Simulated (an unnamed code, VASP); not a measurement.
# Sr2CdP3 in VASP and in the unnamed code

```
Sr Cd P
1.0
     5.01325    0.00000    0.00000
    -2.50663    4.34160    0.00000
     0.00000    0.00000    7.23007
Sr Cd P
2 1 3
Direct
  0.33333 0.66667 0.50000
  0.66667 0.33333 0.50000
  0.00000 0.00000 0.00000
  0.00000 0.00000 0.75327
  0.00000 0.00000 0.24673
  0.00000 0.00000 0.50000
```

Alike in both runs: task relaxation of cell and atoms; functional PBE; k mesh 6 × 6 × 4; occupations gaussian, width 0.1 eV; no spin polarisation.

```csv
,VASP,unnamed code
version,VASP 6.6.1,unnamed code
potentials or method,"VASP PAW PBE potentials, release 64 (Sr_sv, Cd, P), cutoff 600 eV","scalar-relativistic, plane waves, PAW"
valence electrons in the cell,47,55
```

|  | VASP | unnamed code | unnamed code less VASP |
| --- | --- | --- | --- |
| gap on the k mesh at the Fermi level, each at its own relaxed structure (eV) | none | none | - |
| relaxed volume (Å³/atom) | 37.11 | 37.00 | -0.106 |
| relaxed cell length with the largest relative difference (Å) | 5.226 | 5.217 | -0.0093 |

A gap of «none» marks a metal or a gap that the smearing closes. VASP's potentials hold 47 valence electrons a cell and the unnamed code's 55, so a difference there can come from the potentials and not from the codes.

Noted on VASP's run: the volume moved by over 15 %.

Run times:

|  | VASP | unnamed code |
| --- | --- | --- |
| wall time | not given | 74 s |
| run on | 1 core | 1 thread |
| processor | Intel Xeon 6975P-C (Granite Rapids) | AMD EPYC 7B13 (Zen 3) |
| launch command | `mpirun -np 1 vasp_std > vasp.out` | `dft run input.yaml --threads 1 --pin off --max-ram 2560MiB --backend cpu --events-out ev --progress --plain --runs-dir out` |

Each run was timed once on a host shared with other jobs, which can slow it. The unnamed code's time covers its whole relaxation, of 13 steps. The unnamed code was a development build.
